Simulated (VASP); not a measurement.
# AcSe (Fm-3m) in VASP: further runs

The runs below take AcSe through single point, with PBEsol.

Program: VASP 6.6.1. These are calculated values, not measurements. Logs are shortened: lines on timing, memory, paths and dates and some standing lists are left out, and cuts for length are marked.

**1. The cell of the first run**

Symmetry: Fm-3m, No. 225, cubic system. Conventional cell: a = 6.395 Å, b = 6.395 Å, c = 6.395 Å, α = 90.00°, β = 90.00°, γ = 90.00°. Ac (site symmetry m-3m) has 6 Se at 3.20 Å within 4.2 Å. Se (site symmetry m-3m) has 6 Ac at 3.20 Å within 4.2 Å.

**2. Single point, PBEsol (32.69 Å³/atom)**

File INCAR:

```
SYSTEM = AcSe
  PREC = Accurate
  ENCUT = 500
  EDIFF = 1E-6
  ISMEAR = 0
  SIGMA = 0.05
  LREAL = .FALSE.
  LASPH = .TRUE.
  NELM = 200
  ALGO = Normal
  ISIF = 2
  LWAVE = .FALSE.
  LCHARG = .FALSE.
  GGA = PS
  NBANDS = 16
  GGA_COMPAT = .FALSE.
  LMAXMIX = 6
```

File KPOINTS:

```
Automatic mesh
0
G
  6 6 6
  0 0 0
```

File POSCAR:

```
AcSe
1.0
    0.0000000000      3.1975839523      3.1975839523
    3.1975839523      0.0000000000      3.1975839523
    3.1975839523      3.1975839523      0.0000000000
Ac Se
1 1
Direct
    0.5000000000      0.5000000000      0.5000000000
    0.0000000000      0.0000000000      0.0000000000
```

Potentials or basis: VASP PAW PBE potentials, release 64 (Ac, Se).

On the command line:

```console
$ cat potpaw_PBE.64/Ac/POTCAR potpaw_PBE.64/Se/POTCAR > POTCAR
$ mpirun -np 1 vasp_std > vasp.out
```

OUTCAR:

```text
SYSTEM = AcSe
   PREC = Accurate
   ENCUT = 500
   EDIFF = 1E-6
   ISMEAR = 0
   LREAL = .FALSE.
   LASPH = .TRUE.
   NELM = 200
   ISIF = 2
   GGA = PS

 ion  position               nearest neighbor table
   1  0.500  0.500  0.500-   2 3.20   2 3.20   2 3.20   2 3.20   2 3.20   2 3.20
   2  0.000  0.000  0.000-   1 3.20   1 3.20   1 3.20   1 3.20   1 3.20   1 3.20

  LATTYP: Found a face centered cubic cell.
 ALAT       =     6.3951679046

  Lattice vectors:

 A1 = (   0.0000000000,   3.1975839523,   3.1975839523)
 A2 = (   3.1975839523,   0.0000000000,   3.1975839523)
 A3 = (   3.1975839523,   3.1975839523,   0.0000000000)

Analysis of symmetry for initial positions (statically):
=====================================================================
 Subroutine PRICEL returns:
 Original cell was already a primitive cell.

 Routine SETGRP: Setting up the symmetry group for a
 face centered cubic supercell.

 Subroutine GETGRP returns: Found 48 space group operations
 (whereof 48 operations were pure point group operations)
 out of a pool of 48 trial point group operations.

The static configuration has the point symmetry O_h .

Analysis of symmetry for dynamics (positions and initial velocities):
=====================================================================
 Subroutine PRICEL returns:
 Original cell was already a primitive cell.

 Routine SETGRP: Setting up the symmetry group for a
 face centered cubic supercell.

 Subroutine GETGRP returns: Found 48 space group operations
 (whereof 48 operations were pure point group operations)
 out of a pool of 48 trial point group operations.

The dynamic configuration has the point symmetry O_h .

 Subroutine INISYM returns: Found 48 space group operations
 (whereof 48 operations are pure point group operations),
 and found     1 'primitive' translations

----------------------------------------------------------------------------------------

                                     Primitive cell

  volume of cell :      65.3877

  direct lattice vectors                    reciprocal lattice vectors
     0.000000000  3.197583952  3.197583952    -0.156368060  0.156368060  0.156368060
     3.197583952  0.000000000  3.197583952     0.156368060 -0.156368060  0.156368060
     3.197583952  3.197583952  0.000000000     0.156368060  0.156368060 -0.156368060

  length of vectors
     4.522066592  4.522066592  4.522066592     0.270837425  0.270837425  0.270837425

  position of ions in fractional coordinates (direct lattice)
     0.500000000  0.500000000  0.500000000
     0.000000000  0.000000000  0.000000000

  ion indices of the primitive-cell ions
   primitive index   ion index
                 1           1
                 2           2

----------------------------------------------------------------------------------------

 KPOINTS: Automatic mesh

Automatic generation of k-mesh.
 Grid dimensions read from file:
 generate k-points for:    6    6    6

 Generating k-lattice:

  Cartesian coordinates                     Fractional coordinates (reciprocal lattice)
    -0.026061343  0.026061343  0.026061343     0.166666667  0.000000000  0.000000000
     0.026061343 -0.026061343  0.026061343     0.000000000  0.166666667  0.000000000
     0.026061343  0.026061343 -0.026061343     0.000000000  0.000000000  0.166666667

  Length of vectors
     0.045139571  0.045139571  0.045139571

  Shift w.r.t. Gamma in fractional coordinates (k-lattice)
     0.000000000  0.000000000  0.000000000

 Subroutine IBZKPT returns following result:
 ===========================================

 Found     16 irreducible k-points:

 Following reciprocal coordinates:
            Coordinates               Weight
  0.000000  0.000000  0.000000      1.000000
  0.166667  0.000000  0.000000      8.000000
  0.333333  0.000000  0.000000      8.000000
  0.500000  0.000000  0.000000      4.000000
  0.166667  0.166667  0.000000      6.000000
  0.333333  0.166667  0.000000     24.000000
[... 8 lines left out ...]
 -0.333333  0.333333  0.166667     24.000000
 -0.333333  0.500000  0.166667     12.000000
   k-points           NKPTS =     16   k-points in BZ     NKDIM =     16   number of bands    NBANDS=     16
   number of dos      NEDOS =    301   number of ions     NIONS =      2
   total plane-waves  NPLWV =  46656
   dimension x,y,z NGX =    36 NGY =   36 NGZ =   36
   dimension x,y,z NGXF=    72 NGYF=   72 NGZF=   72
   ions per type =               1   1
   NGX,Y,Z   is equivalent  to a cutoff of  13.23, 13.23, 13.23 a.u.
   NGXF,Y,Z  is equivalent  to a cutoff of  26.47, 26.47, 26.47 a.u.
 SYSTEM =  AcSe
   PREC   = accura    normal or accurate (medium, high low for compatibility)
   ISTART =      0    job   : 0-new  1-cont  2-samecut
   ICHARG =      2    charge: 1-file 2-atom 10-const
   ISPIN  =      1    spin polarized calculation?
   LNONCOLLINEAR =      F non collinear calculations
   LSORBIT =      F    spin-orbit coupling
   LASPH  =      T    aspherical Exc in radial PAW
   ENCUT  =  500.0 eV  36.75 Ry    6.06 a.u.   8.24  8.24  8.24*2*pi/ulx,y,z
   NELM   =    200;   NELMIN=  2; NELMDL= -5     # of ELM steps
   EDIFF  = 0.1E-05   stopping-criterion for ELM
   LREAL  =      F    real-space projection
   EDIFFG = 0.1E-04   stopping-criterion for IOM
   NSW    =      0    number of steps for IOM
   IBRION =     -1    ionic relax: 0-MD 1-quasi-New 2-CG
   NFREE  =      0    steps in history (QN), initial steepest desc. (CG)
   ISIF   =      2    stress and relaxation
   ISYM   =      2    0-nonsym 1-usesym 2-fastsym
   POTIM  = 0.5000    time-step for ionic-motion
   TEBEG  =    0.0;   TEEND  =   0.0 temperature during run
   PSTRESS=    0.0 pullay stress
   NELECT =      17.0000    total number of electrons
   NUPDOWN=      -1.0000    fix difference up-down
   EMIN   =  10.00;   EMAX   =-10.00  energy-range for DOS
   EFERMI =   0.00;   METHOD = LEGACY
   ISMEAR =     0;   SIGMA  =   0.05  broadening in eV -4-tet -1-fermi 0-gaus
   EFERMI_NEDOS =   21; number of points for ismear=-14 and -15
   IALGO  =     38    algorithm
   IMIX   =      4    mixing-type and parameters
     AMIX     =   0.40;   BMIX     =  1.00
     AMIX_MAG =   1.60;   BMIX_MAG =  1.00
  volume/ion in A,a.u.               =      32.69       220.63
  Fermi-wavevector in a.u.,A,eV,Ry     =   1.044863  1.974504 14.853995  1.091738
  Thomas-Fermi vector in A             =   2.179634
   LORBIT       =      0    0 simple, 1 ext, 2 COOP (PROOUT), +10 PAW based schemes
   GGA     = PS    functional components
   LHFCALC =     F    Hartree Fock is set to
   AEXX    =    0.0000 exact exchange contribution
   IVDW    =     0    specifies the selected vdW correction
   LEPSILON=     F    determine dielectric tensor
   LRPA    =     F    only Hartree local field effects (RPA)
 non-spin polarized calculation
 Gauss-broadening in eV      SIGMA  =   0.05
  energy-cutoff  :      500.00
  volume of cell :       65.39
 maximum number of plane-waves:      1676
 NGX is ok and might be reduce to    36
   NGX = 17   NGY = 17   NGZ = 17

 number of electron      16.9999999 magnetization

 Free energy of the ion-electron system (eV)
  ---------------------------------------------------
  ext. energy  EPLUGINS =         0.00000000
  ---------------------------------------------------
  free energy    TOTEN  =       -12.11764876 eV

  energy without entropy =      -12.11717297  energy(sigma->0) =      -12.11741086

 E-fermi :   6.6224     XC(G=0):  -9.7180

 val. band max:        6.5610028452   @ k =   0.1667   0.0000   0.0000
 cond. band min:       6.6775326631   @ k =   0.0000   0.0000   0.0000
 fundamental gap:      0.1165298179
 Fermi energy:         6.6223963511

 k-point     1 :       0.0000    0.0000    0.0000
  band No.  band energies     occupation
      1     -29.6031      2.00000
      2      -9.2018      2.00000
      3      -9.2018      2.00000
      4      -9.2018      2.00000
      5      -7.6461      2.00000
      6       3.3092      2.00000
[... 8 lines left out ...]
     15       9.0871      0.00000
     16      11.5374      0.00000

 k-point     2 :       0.1667    0.0000    0.0000
  band No.  band energies     occupation
      1     -29.5980      2.00000
      2      -9.5676      2.00000
      3      -9.2112      2.00000
      4      -9.2112      2.00000
      5      -7.2141      2.00000
      6       2.3760      2.00000
[... 8 lines left out ...]
     15       9.8506      0.00000
     16      11.4234      0.00000

 k-point     3 :       0.3333    0.0000    0.0000
  band No.  band energies     occupation
      1     -29.5877      2.00000
      2     -10.0500      2.00000
      3      -9.2299      2.00000
      4      -9.2299      2.00000
      5      -6.5893      2.00000
      6       1.2423      2.00000
[... 8 lines left out ...]
     15      10.8508      0.00000
     16      10.8515      0.00000

 k-point     4 :       0.5000    0.0000    0.0000
  band No.  band energies     occupation
      1     -29.5825      2.00000
      2     -10.2378      2.00000
      3      -9.2391      2.00000
      4      -9.2391      2.00000
      5      -6.3238      2.00000
      6       0.7999      2.00000
[... 8 lines left out ...]
     15      10.9335      0.00000
     16      10.9335      0.00000

 k-point     5 :       0.1667    0.1667    0.0000
  band No.  band energies     occupation
      1     -29.5963      2.00000
      2      -9.5519      2.00000
      3      -9.2521      2.00000
      4      -9.2521      2.00000
      5      -7.1891      2.00000
      6       2.0013      2.00000
[... 8 lines left out ...]
     15       9.9680      0.00000
     16      11.3684      0.00000

 k-point     6 :       0.3333    0.1667    0.0000
  band No.  band energies     occupation
      1     -29.5878      2.00000
      2      -9.8676      2.00000
      3      -9.2865      2.00000
      4      -9.2797      2.00000
      5      -6.8533      2.00000
      6       1.5500      2.00000
[... 8 lines left out ...]
     15      10.8625      0.00000
     16      10.9158      0.00000

 k-point     7 :       0.5000    0.1667    0.0000
  band No.  band energies     occupation
      1     -29.5809      2.00000
      2     -10.0952      2.00000
      3      -9.3338      2.00000
      4      -9.2806      2.00000
      5      -6.5761      2.00000
      6       1.2605      2.00000
[... 8 lines left out ...]
     15      10.5740      0.00000
     16      11.0248      0.00000

 k-point     8 :      -0.3333    0.1667    0.0000
  band No.  band energies     occupation
      1     -29.5826      2.00000
      2     -10.0644      2.00000
      3      -9.3658      2.00000
      4      -9.2402      2.00000
      5      -6.5635      2.00000
      6       1.1775      2.00000
[... 8 lines left out ...]
     15      11.0052      0.00000
     16      11.0170      0.00000

 k-point     9 :      -0.1667    0.1667    0.0000
  band No.  band energies     occupation
      1     -29.5911      2.00000
      2      -9.8221      2.00000
      3      -9.3094      2.00000
      4      -9.2052      2.00000
      5      -6.8579      2.00000
      6       1.6205      2.00000
[... 8 lines left out ...]
     15      10.5426      0.00000
     16      10.8641      0.00000

 k-point    10 :       0.3333    0.3333    0.0000
  band No.  band energies     occupation
      1     -29.5827      2.00000
      2      -9.7576      2.00000
      3      -9.3517      2.00000
      4      -9.3517      2.00000
      5      -7.1459      2.00000
      6       1.9541      2.00000
[... 8 lines left out ...]
     15      10.8823      0.00000
     16      10.9793      0.00000

 k-point    11 :       0.5000    0.3333    0.0000
  band No.  band energies     occupation
      1     -29.5776      2.00000
      2      -9.7778      2.00000
      3      -9.4771      2.00000
      4      -9.3615      2.00000
      5      -7.1275      2.00000
      6       2.3274      2.00000
[... 8 lines left out ...]
     15      10.4635      0.00000
     16      10.8046      0.00000

 k-point    12 :      -0.3333    0.3333    0.0000
  band No.  band energies     occupation
      1     -29.5776      2.00000
      2      -9.8794      2.00000
      3      -9.5601      2.00000
      4      -9.3067      2.00000
      5      -6.8143      2.00000
      6       1.6777      2.00000
[... 8 lines left out ...]
     15      11.0485      0.00000
     16      11.2449      0.00000

 k-point    13 :       0.5000    0.5000    0.0000
  band No.  band energies     occupation
      1     -29.5760      2.00000
      2      -9.7000      2.00000
      3      -9.4010      2.00000
      4      -9.4010      2.00000
      5      -7.4566      2.00000
      6       2.8286      2.00000
[... 8 lines left out ...]
     15      10.7396      0.00000
     16      10.7506      0.00000

 k-point    14 :       0.5000    0.3333    0.1667
  band No.  band energies     occupation
      1     -29.5810      2.00000
      2      -9.9039      2.00000
      3      -9.4223      2.00000
      4      -9.3134      2.00000
      5      -6.8302      2.00000
      6       1.6455      2.00000
[... 8 lines left out ...]
     15      10.9707      0.00000
     16      11.1189      0.00000

 k-point    15 :      -0.3333    0.3333    0.1667
  band No.  band energies     occupation
      1     -29.5776      2.00000
      2      -9.8993      2.00000
      3      -9.4784      2.00000
      4      -9.3707      2.00000
      5      -6.8116      2.00000
      6       1.6620      2.00000
[... 8 lines left out ...]
     15      11.2119      0.00000
     16      11.2120      0.00000

 k-point    16 :      -0.3333    0.5000    0.1667
  band No.  band energies     occupation
      1     -29.5759      2.00000
      2      -9.6274      2.00000
      3      -9.5882      2.00000
      4      -9.4779      2.00000
      5      -7.0897      2.00000
      6       2.1858      2.00000
[... 8 lines left out ...]
     15      10.7715      0.00000
     16      10.8849      0.00000

------------------------ aborting loop because EDIFF is reached ----------------------------------------

  FORCE on cell =-STRESS in cart. coord.  units (eV):
  Direction    XX          YY          ZZ          XY          YZ          ZX
  --------------------------------------------------------------------------------------
  -------------------------------------------------------------------------------------
  Total       -1.8753345     -1.8753345     -1.8753345     -0.0000000      0.0000000     -0.0000000
  in kB      -45.9508414    -45.9508414    -45.9508414     -0.0000000      0.0000000     -0.0000000
  external PRESSURE =     -45.9508414 kB  Pullay stress =       0.0000000 kB

 VOLUME and BASIS-vectors are now :
 -----------------------------------------------------------------------------
  energy-cutoff  :      500.00
  volume of cell :       65.39
      direct lattice vectors                 reciprocal lattice vectors
     0.000000000  3.197583952  3.197583952    -0.156368060  0.156368060  0.156368060
     3.197583952  0.000000000  3.197583952     0.156368060 -0.156368060  0.156368060
     3.197583952  3.197583952  0.000000000     0.156368060  0.156368060 -0.156368060

 POSITION                                       TOTAL-FORCE (eV/Angst)
 -----------------------------------------------------------------------------------
      3.19758      3.19758      3.19758         0.000000      0.000000      0.000000
      0.00000      0.00000      0.00000        -0.000000     -0.000000     -0.000000
 -----------------------------------------------------------------------------------
    total drift:                                0.000000      0.000000      0.000000

  FREE ENERGIE OF THE ION-ELECTRON SYSTEM (eV)
  ---------------------------------------------------
  free  energy   TOTEN  =       -12.1176487566 eV

  energy  without entropy=      -12.1171729665  energy(sigma->0) =      -12.11741086
```

Run time: 14 s. Hardware: 1 thread of Intel Xeon 6975P-C (Granite Rapids), shared host; peak memory 0.22 GiB.

What came out:

| Property | Result |
| --- | --- |
| Free energy | -12.1176 eV |
| Pressure | -4.6 GPa |
| Band gap on the k mesh | zero (an odd number of electrons rules out a gap without spin polarisation) |

Caveat: the cell stands under tension; the PAW data sets were made with another functional, which shifts forces and pressure a little; spin-orbit coupling is left out, which moves the levels of the heavy elements; an odd number of electrons without spin polarisation forces a metal; a magnetic or distorted state may lie lower.

**3. Single point, PBEsol (34.41 Å³/atom)**

This run uses another cell than the first one, of 34.41 Å³/atom.

File INCAR:

```
  ALGO = Normal
  EDIFF = 1E-6
  ENCUT = 500
  GGA = PS
  GGA_COMPAT = F
  ISIF = 2
  ISMEAR = 0
  LASPH = T
  LCHARG = T
  LELF = T
  LMAXMIX = 6
  LREAL = F
  LVHAR = T
  LWAVE = F
  NBANDS = 16
  NELM = 200
  PREC = Accurate
  SIGMA = 0.05
```

File KPOINTS:

```
k-points
0
Gamma
  6 6 6
```

File POSCAR:

```
AcSe
1.0
    0.0000000000      3.2527255463      3.2527255463
    3.2527255463      0.0000000000      3.2527255463
    3.2527255463      3.2527255463      0.0000000000
Ac Se
1 1
Direct
    0.5000000000      0.5000000000      0.5000000000
    0.0000000000      0.0000000000      0.0000000000
```

Potentials or basis: VASP PAW PBE potentials, release 64 (Ac, Se).

On the command line:

```console
$ cat potpaw_PBE.64/Ac/POTCAR potpaw_PBE.64/Se/POTCAR > POTCAR
$ mpirun -np 1 vasp_std > vasp.out
```

Run time: 14 s. Hardware: 1 thread of Intel Xeon 6975P-C (Granite Rapids), shared host; peak memory 0.22 GiB.

It converged, with:

* Free energy: -11.9945 eV
* Pressure: -6.7 GPa
* Band gap on the k mesh: zero (an odd number of electrons rules out a gap without spin polarisation)

Levels at points of the mesh, in eV from the Fermi level:
```
           k point  band 5  band 6  band 7  band 8  band 9  band 10  band 11  band 12  band 13  band 14
(0.00, 0.00, 0.00)  -14.12   -3.25   -3.25   -3.25   -0.80     0.10     0.10     0.10     1.05     1.05
(0.50, 0.00, 0.00)  -13.03   -5.64   -4.39   -4.39    1.34     2.13     2.63     2.63     3.00     3.00
(0.50, 0.50, 0.00)  -13.94   -3.82   -3.38   -3.38   -1.67     1.69     2.26     3.27     3.40     3.72
```

Caveat: the cell stands under tension; the PAW data sets were made with another functional, which shifts forces and pressure a little; spin-orbit coupling is left out, which moves the levels of the heavy elements; an odd number of electrons without spin polarisation forces a metal; a magnetic or distorted state may lie lower.

(Continued in part 2 of 2.)

The gap in the log of VASP goes by the Fermi energy; the results here count the filled bands.